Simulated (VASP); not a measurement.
Set up this calculation in VASP 6.6.1, as the native input.

```
Task                   : single point
Functional             : RPBE
Potentials or basis    : VASP PAW PBE potentials, release 64 (In_d, P)
Cutoff                 : 500 eV
k mesh                 : 10 × 10 × 10
Occupations            : gaussian, width 0.02 eV
Spin                   : no spin polarisation
Dipole correction      : no
Further INCAR settings : ALGO = Normal; EDIFF = 1e-06; NBANDS = 16
```

The structure of InP lies in POSCAR:

```
InP
1.0
    0.0000000000      3.0087820688      3.0087820688
    3.0087820688      0.0000000000      3.0087820688
    3.0087820688      3.0087820688      0.0000000000
In P
1 1
Direct
    0.0000000000      0.0000000000      0.0000000000
    0.7500000000      0.7500000000      0.7500000000
```

The input as run:

INCAR

```
PREC = Accurate ; ENCUT = 500
EDIFF = 1E-6 ; ISMEAR = 0
SIGMA = 0.02 ; LREAL = False
LASPH = True ; NELM = 120
ALGO = Normal ; ISIF = 2
LWAVE = False ; LCHARG = False
GGA = RP ; NBANDS = 16
GGA_COMPAT = False
```

KPOINTS

```
regular mesh
0
Gamma
  10 10 10
```

Potentials or basis: VASP PAW PBE potentials, release 64 (In_d, P).

Run with:

```bash
$ cat potpaw_PBE.64/In_d/POTCAR potpaw_PBE.64/P/POTCAR > POTCAR
$ mpirun -np 1 vasp_std > vasp.out
```

Results of the run:

```yaml
Pressure: 0.0 GPa
Band_gap_on_the_k_mesh: 0.41 eV
```

Caveat: semilocal functionals underestimate gaps, and a narrow one can read as zero; the PAW data sets were made with another functional, which shifts forces and pressure a little; spin-orbit coupling is left out, which moves the levels of the heavy elements.

Run time: 26 s on 1 thread of Intel Xeon 8481C, on a shared host, peak memory 0.19 GiB.
